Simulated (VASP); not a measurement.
# Mg (C2/m) in VASP: relaxation of cell and atoms with PBE

Aim: the relaxation of cell and atoms of Mg with PBE.

Everything below comes from runs of VASP 6.6.1. Logs are shortened: lines on timing, memory, paths and dates and some standing lists are left out, and cuts for length are marked.

## Step 1: The cell of the first run

Symmetry: C2/m, No. 12, monoclinic system. The conventional cell has a = 5.610 Å, b = 3.049 Å, c = 3.147 Å, α = 90.00°, β = 120.67°, γ = 90.00°. Within 4.0 Å of Mg (site symmetry 2/m) lie 12 Mg at 3.05 to 3.33 Å.

## Step 2: Relaxation of cell and atoms, PBE

The input, INCAR:

```
SYSTEM = Mg
  PREC = Accurate
  ENCUT = 600
  EDIFF = 1E-7
  ISMEAR = 0
  SIGMA = 0.1
  LREAL = .False.
  LASPH = .True.
  NELM = 80
  ALGO = Fast
  ISIF = 3
  LWAVE = .False.
  LCHARG = .False.
  GGA = PE
  IBRION = 2
  NSW = 90
  EDIFFG = -0.025
```

The input, KPOINTS:

```
regular mesh
0
Gamma
  14 14 14
  0 0 0
```

The input, POSCAR:

```
Mg
1.0
    2.7913023895     -1.5245001894     -0.2781381674
    2.7913023895      1.5245001894     -0.2781381674
   -1.3290688781      0.0000000000      2.8526306885
Mg
1
Direct
    0.3864728768      0.3864728768      0.2738981471
```

Potentials or basis: VASP PAW PBE potentials, release 64 (Mg).

Run with:

```console
$ cat potpaw_PBE.64/Mg/POTCAR > POTCAR
$ mpirun -np 1 vasp_std > vasp.out
```

OUTCAR:

```text
SYSTEM = Mg
   PREC = Accurate
   ENCUT = 600
   EDIFF = 1E-7
   ISMEAR = 0
   LREAL = .False.
   LASPH = .True.
   NELM = 80
   ISIF = 3
   GGA = PE
   IBRION = 2
   NSW = 90
   EDIFFG = -0.025

 ion  position               nearest neighbor table
   1  0.386  0.386  0.274-

  LATTYP: Found a base centered monoclinic cell.
 ALAT       =     5.6102512849
 B/A-ratio  =     0.5434694854
 C/A-ratio  =     0.5609464164
 COS(beta)  =    -0.5101182696

  Lattice vectors:

 A1 = (   2.7913023895,  -1.5245001894,  -0.2781381674)
 A2 = (   2.7913023895,   1.5245001894,  -0.2781381674)
 A3 = (  -1.3290688781,   0.0000000000,   2.8526306885)

Analysis of symmetry for initial positions (statically):
=====================================================================
 Subroutine PRICEL returns:
 Original cell was already a primitive cell.

 Routine SETGRP: Setting up the symmetry group for a
 base centered monoclinic supercell.

 Subroutine GETGRP returns: Found  4 space group operations
 (whereof  2 operations were pure point group operations)
 out of a pool of  4 trial point group operations.

The static configuration has the point symmetry C_1h.
 The point group associated with its full space group is C_2h.

Analysis of symmetry for dynamics (positions and initial velocities):
=====================================================================
 Subroutine PRICEL returns:
 Original cell was already a primitive cell.

 Routine SETGRP: Setting up the symmetry group for a
 base centered monoclinic supercell.

 Subroutine GETGRP returns: Found  4 space group operations
 (whereof  2 operations were pure point group operations)
 out of a pool of  4 trial point group operations.

The dynamic configuration has the point symmetry C_1h.
 The point group associated with its full space group is C_2h.

 Subroutine INISYM returns: Found  4 space group operations
 (whereof  2 operations are pure point group operations),
 and found     1 'primitive' translations

----------------------------------------------------------------------------------------

                                     Primitive cell

  volume of cell :      23.1507

  direct lattice vectors                    reciprocal lattice vectors
     2.791302390 -1.524500189 -0.278138167     0.187848807 -0.327976345  0.087520619
     2.791302390  1.524500189 -0.278138167     0.187848807  0.327976345  0.087520619
    -1.329068878  0.000000000  2.852630689     0.036631397  0.000000000  0.367620545

  length of vectors
     3.192621289  3.192621289  3.147050354     0.387963292  0.387963292  0.369441097

  position of ions in fractional coordinates (direct lattice)
     0.386472877  0.386472877  0.273898147

  ion indices of the primitive-cell ions
   primitive index   ion index
                 1           1

----------------------------------------------------------------------------------------

 KPOINTS: regular mesh

Automatic generation of k-mesh.
 Grid dimensions read from file:
 generate k-points for:   14   14   14

 Generating k-lattice:

  Cartesian coordinates                     Fractional coordinates (reciprocal lattice)
     0.013417772 -0.023426882  0.006251473     0.071428571  0.000000000 -0.000000000
     0.013417772  0.023426882  0.006251473     0.000000000  0.071428571 -0.000000000
     0.002616528  0.000000000  0.026258610     0.000000000  0.000000000  0.071428571

  Length of vectors
     0.027711664  0.027711664  0.026388650

  Shift w.r.t. Gamma in fractional coordinates (k-lattice)
     0.000000000  0.000000000  0.000000000

 Subroutine IBZKPT returns following result:
 ===========================================

 Found    744 irreducible k-points:

 Following reciprocal coordinates:
            Coordinates               Weight
  0.000000  0.000000  0.000000      1.000000
  0.071429  0.000000  0.000000      4.000000
  0.142857  0.000000  0.000000      4.000000
  0.214286 -0.000000  0.000000      4.000000
  0.285714 -0.000000  0.000000      4.000000
  0.357143  0.000000  0.000000      4.000000
[... 16 lines left out ...]
  0.214286  0.142857  0.000000      4.000000
  0.285714  0.142857  0.000000      4.000000
 [... further k-points ...]
   k-points           NKPTS =    744   k-points in BZ     NKDIM =    744   number of bands    NBANDS=      5
   number of dos      NEDOS =    301   number of ions     NIONS =      1
   total plane-waves  NPLWV =  21952
   dimension x,y,z NGX =    28 NGY =   28 NGZ =   28
   dimension x,y,z NGXF=    56 NGYF=   56 NGZF=   56
   ions per type =               1
   NGX,Y,Z   is equivalent  to a cutoff of  14.58, 14.58, 14.79 a.u.
   NGXF,Y,Z  is equivalent  to a cutoff of  29.16, 29.16, 29.58 a.u.
 SYSTEM =  Mg
   PREC   = accura    normal or accurate (medium, high low for compatibility)
   ISTART =      0    job   : 0-new  1-cont  2-samecut
   ICHARG =      2    charge: 1-file 2-atom 10-const
   ISPIN  =      1    spin polarized calculation?
   LNONCOLLINEAR =      F non collinear calculations
   LSORBIT =      F    spin-orbit coupling
   LASPH  =      T    aspherical Exc in radial PAW
   ENCUT  =  600.0 eV  44.10 Ry    6.64 a.u.   6.38  6.38  6.29*2*pi/ulx,y,z
   NELM   =     80;   NELMIN=  2; NELMDL= -5     # of ELM steps
   EDIFF  = 0.1E-06   stopping-criterion for ELM
   LREAL  =      F    real-space projection
   EDIFFG = -.3E-01   stopping-criterion for IOM
   NSW    =     90    number of steps for IOM
   IBRION =      2    ionic relax: 0-MD 1-quasi-New 2-CG
   NFREE  =      1    steps in history (QN), initial steepest desc. (CG)
   ISIF   =      3    stress and relaxation
   ISYM   =      2    0-nonsym 1-usesym 2-fastsym
   POTIM  = 0.5000    time-step for ionic-motion
   TEBEG  =    0.0;   TEEND  =   0.0 temperature during run
   PSTRESS=    0.0 pullay stress
   NELECT =       2.0000    total number of electrons
   NUPDOWN=      -1.0000    fix difference up-down
   EMIN   =  10.00;   EMAX   =-10.00  energy-range for DOS
   EFERMI =   0.00;   METHOD = LEGACY
   ISMEAR =     0;   SIGMA  =   0.10  broadening in eV -4-tet -1-fermi 0-gaus
   EFERMI_NEDOS =   21; number of points for ismear=-14 and -15
   IALGO  =     68    algorithm
   IMIX   =      4    mixing-type and parameters
     AMIX     =   0.40;   BMIX     =  1.00
     AMIX_MAG =   1.60;   BMIX_MAG =  1.00
  volume/ion in A,a.u.               =      23.15       156.23
  Fermi-wavevector in a.u.,A,eV,Ry     =   0.723708  1.367610  7.126093  0.523753
  Thomas-Fermi vector in A             =   1.813993
   LORBIT       =      0    0 simple, 1 ext, 2 COOP (PROOUT), +10 PAW based schemes
   GGA     = PE    functional components
   LHFCALC =     F    Hartree Fock is set to
   AEXX    =    0.0000 exact exchange contribution
   IVDW    =     0    specifies the selected vdW correction
   LEPSILON=     F    determine dielectric tensor
   LRPA    =     F    only Hartree local field effects (RPA)
 conjugate gradient relaxation of ions
 non-spin polarized calculation
 RMM-DIIS sequential band-by-band and
 Gauss-broadening in eV      SIGMA  =   0.10
  energy-cutoff  :      600.00
  volume of cell :       23.15
 maximum number of plane-waves:       786
 NGX is ok and might be reduce to    28
   NGX = 13   NGY = 13   NGZ = 13

--------------------------------------- Ionic step        1  -------------------------------------------

 number of electron       2.0000000 magnetization

 Free energy of the ion-electron system (eV)
  ---------------------------------------------------
  ext. energy  EPLUGINS =         0.00000000
  ---------------------------------------------------
  free energy    TOTEN  =        -1.47551375 eV

  energy without entropy =       -1.47295151  energy(sigma->0) =       -1.47423263

------------------------ aborting loop because EDIFF is reached ----------------------------------------

  FORCE on cell =-STRESS in cart. coord.  units (eV):
  Direction    XX          YY          ZZ          XY          YZ          ZX
  --------------------------------------------------------------------------------------
  -------------------------------------------------------------------------------------
  Total       -0.1050417      0.3045704     -0.1921295      0.0000000      0.0000000     -0.2097209
  in kB       -7.2695542     21.0782049    -13.2965827      0.0000000      0.0000000    -14.5140222
  external PRESSURE =       0.1706893 kB  Pullay stress =       0.0000000 kB

 VOLUME and BASIS-vectors are now :
 -----------------------------------------------------------------------------
  energy-cutoff  :      600.00
  volume of cell :       23.15
      direct lattice vectors                 reciprocal lattice vectors
     2.791302390 -1.524500189 -0.278138167     0.187848807 -0.327976345  0.087520619
     2.791302390  1.524500189 -0.278138167     0.187848807  0.327976345  0.087520619
    -1.329068878  0.000000000  2.852630689     0.036631397  0.000000000  0.367620545
[... 246 lines left out ...]
 POSITION                                       TOTAL-FORCE (eV/Angst)
 -----------------------------------------------------------------------------------
      1.72940      0.00000      0.46311        -0.000000      0.000000      0.000000
 -----------------------------------------------------------------------------------
    total drift:                               -0.000000      0.000000      0.000000

  FREE ENERGIE OF THE ION-ELECTRON SYSTEM (eV)
  ---------------------------------------------------
  free  energy   TOTEN  =        -1.4988069160 eV

  energy  without entropy=       -1.4975646938  energy(sigma->0) =       -1.49818580

--------------------------------------- Ionic step        9  -------------------------------------------

 number of electron       2.0000000 magnetization

 Free energy of the ion-electron system (eV)
  ---------------------------------------------------
  ext. energy  EPLUGINS =         0.00000000
  ---------------------------------------------------
  free energy    TOTEN  =        -1.49892547 eV

  energy without entropy =       -1.49771222  energy(sigma->0) =       -1.49831885

 E-fermi :   2.5830     XC(G=0):  -8.4727

 val. band max:        2.5534768098   @ k =   0.5000   0.1429   0.0000
 cond. band min:       2.6286072190   @ k =   0.4286   0.4286   0.1429
 fundamental gap:      0.0751304092
 Fermi energy:         2.5829953601

 k-point     1 :       0.0000    0.0000    0.0000
  band No.  band energies     occupation
      1      -4.3041      2.00000
      2      14.8990      0.00000
      3      14.9146      0.00000
      4      14.9258      0.00000
      5      16.8082      0.00000

 k-point     2 :       0.0714    0.0000    0.0000
  band No.  band energies     occupation
      1      -4.1910      2.00000
      2      13.2374      0.00000
      3      14.6433      0.00000
      4      14.6551      0.00000
      5      16.8269      0.00000

 k-point     3 :       0.1429    0.0000    0.0000
  band No.  band energies     occupation
      1      -3.8527      2.00000
      2      10.8923      0.00000
      3      14.2047      0.00000
      4      14.2167      0.00000
      5      16.5053      0.00000
[... 153 lines left out ...]
 k-point    23 :       0.2143    0.1429    0.0000
  band No.  band energies     occupation
      1      -3.2940      2.00000
      2      10.3606      0.00000
      3      12.1112      0.00000
      4      12.7973      0.00000
      5      14.2874      0.00000

 k-point    24 :       0.2857    0.1429    0.0000
  band No.  band energies     occupation
      1      -2.6626      2.00000
      2       8.2032      0.00000
      3      11.7736      0.00000
      4      12.4669      0.00000
      5      13.4442      0.00000

 [... further k-points ...]
[... 5 lines left out ...]
  --------------------------------------------------------------------------------------
  -------------------------------------------------------------------------------------
  Total       -0.0091191      0.0070791      0.0006868      0.0000000      0.0000000     -0.0008059
  in kB       -0.6326318      0.4911061      0.0476433      0.0000000      0.0000000     -0.0559119
  external PRESSURE =      -0.0312941 kB  Pullay stress =       0.0000000 kB

 VOLUME and BASIS-vectors are now :
 -----------------------------------------------------------------------------
  energy-cutoff  :      600.00
  volume of cell :       23.09
      direct lattice vectors                 reciprocal lattice vectors
     2.740508531 -1.596745684 -0.410110367     0.197319624 -0.313136904  0.099378402
     2.740508531  1.596745684 -0.410110367     0.197319624  0.313136904  0.099378402
    -1.437364769  0.000000000  2.853942812     0.056709492  0.000000000  0.378953713

 POSITION                                       TOTAL-FORCE (eV/Angst)
 -----------------------------------------------------------------------------------
      1.72457      0.00000      0.46470         0.000000      0.000000      0.000000
 -----------------------------------------------------------------------------------
    total drift:                               -0.000000      0.000000      0.000000

  FREE ENERGIE OF THE ION-ELECTRON SYSTEM (eV)
  ---------------------------------------------------
  free  energy   TOTEN  =        -1.4989254725 eV

  energy  without entropy=       -1.4977122194  energy(sigma->0) =       -1.49831885

 reached required accuracy - stopping structural energy minimisation
```

Run time: 5.6 min. Hardware: 1 thread of Intel Xeon Platinum 8259CL at 2.50GHz (Skylake/Cascade Lake), shared host; peak memory 0.29 GiB.

What came out:

```yaml
Free_energy: -1.4989 eV
Relaxed_volume: 23.09 Å³/atom
Relaxed_cell: a = 3.198 Å, b = 3.198 Å, c = 3.195 Å, α = 120.00°, β = 120.00°, γ = 59.90°
Space_group_after_relaxing_to_0.05_Å: Fm-3m (No. 225)
Energy_gained_by_relaxing: 23.4 meV/atom
Ionic_steps: 9
Pressure_after_relaxing: 0.0 GPa
Band_gap_on_the_k_mesh: zero (band 1 reaches 3.60 eV, above the bottom of band 2 at 1.30 eV)
```

Step by step:
```csv
step,energy change (eV),largest force (eV/Å),pressure (GPa),volume (Å³)
1,0.0000,0.0000,0.02,23.15
2,-0.0097,0.0000,-0.08,23.15
3,-0.0186,0.0000,-0.07,23.13
4,-0.0163,0.0000,0.16,23.02
5,-0.0209,0.0000,0.01,23.09
6,-0.0212,0.0000,-0.02,23.10
7,-0.0231,0.0000,0.01,23.09
8,-0.0233,0.0000,0.02,23.08
9,-0.0234,0.0000,0.00,23.09
```

Final structure:
```
Mg
1.0
     2.74051   -1.59675   -0.41011
     2.74051    1.59675   -0.41011
    -1.43736    0.00000    2.85394
Mg
1
Direct
  0.38647 0.38647 0.27390
```
